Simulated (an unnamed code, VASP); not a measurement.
In2GaP3 in VASP and in the unnamed code

```
In Ga P
1.0
     4.10986    0.00000    0.00000
    -2.05493    3.55924    0.00000
     0.00000    0.00000   10.08690
In Ga P
2 1 3
Direct
  0.00000 0.00000 0.99329
  0.66667 0.33333 0.33920
  0.33333 0.66667 0.66592
  0.00000 0.00000 0.73728
  0.33333 0.66667 0.42971
  0.66667 0.33333 0.08459
```

Alike in both runs: task relaxation of cell and atoms; functional PBE; k mesh 12 × 12 × 4; occupations gaussian, width 0.02 eV; no spin polarisation.

```csv
,VASP,unnamed code
version,VASP 6.6.1,unnamed code
potentials or method,"VASP PAW PBE potentials, release 64 (In_d, Ga_d, P)","scalar-relativistic, plane waves, PAW"
plane-wave cutoff (eV),600,420
valence electrons in the cell,54,54
```

|  | VASP | unnamed code | unnamed code less VASP |
| --- | --- | --- | --- |
| gap on the k mesh at the Fermi level, each at its own relaxed structure (eV) | 0.42 | 0.42 | +0.003 |
| relaxed volume (Å³/atom) | 24.58 | 24.59 | +0.004 |
| relaxed length of the cell vector where the two differ most in proportion (Å) | 10.091 | 10.098 | +0.0064 |

Time and hardware:

|  | VASP | unnamed code |
| --- | --- | --- |
| wall time | not given | 101 s |
| run on | 1 core | 1 thread |
| processor | virtual AMD Turin | Arm Neoverse V2 |
| launch command | `mpirun -np 1 vasp_std > vasp.out` | `dft run input.yaml --threads 1 --pin off --max-ram 2560MiB --backend cpu --events-out ev --progress --plain --runs-dir out` |

Each run was timed once on a host shared with other jobs, which can slow it. The unnamed code's time covers its whole relaxation, of 3 steps. The unnamed code was a development build. These times show the scale of the cost.
